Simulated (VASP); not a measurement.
Cs8In4Ag3Cl24 (a cell with a defect), 39 atoms in the cell. The cell holds a defect, 39 atoms: a = 10.680 Å, b = 10.680 Å, c = 10.680 Å, α = 90.00°, β = 90.00°, γ = 90.00°. 

* Program: VASP 6.6.1
* Task: single point
* Functional: PBE
* Dispersion: D3(BJ)
* Potentials or basis: VASP PAW PBE potentials, release 64 (Cs_sv, In_d, Ag, Cl)
* Cutoff: 400 eV
* k mesh: 1 × 1 × 1
* Occupations: fermi-dirac, width 0.05 eV
* Spin: no spin polarisation
* Dipole correction: no
* Charge: -1
* Further INCAR settings: LREAL = Auto; ALGO = Normal; EDIFF = 1e-06; NBANDS = 188; NELECT = 326.0

Potentials or basis: VASP PAW PBE potentials, release 64 (Cs_sv, In_d, Ag, Cl).

The run is started by

```sh
$ cat potpaw_PBE.64/Cs_sv/POTCAR potpaw_PBE.64/In_d/POTCAR potpaw_PBE.64/Ag/POTCAR potpaw_PBE.64/Cl/POTCAR > POTCAR
$ mpirun -np 1 vasp_gam > vasp.out
```

Hardware: 1 thread of Intel Xeon 8259CL, on a shared host.

Estimate the wall time of this run.

Run time: 10 min on 1 thread of Intel Xeon 8259CL, with other jobs on the host, peak memory 0.72 GiB. Counts: scf iterations 18, k points 1.
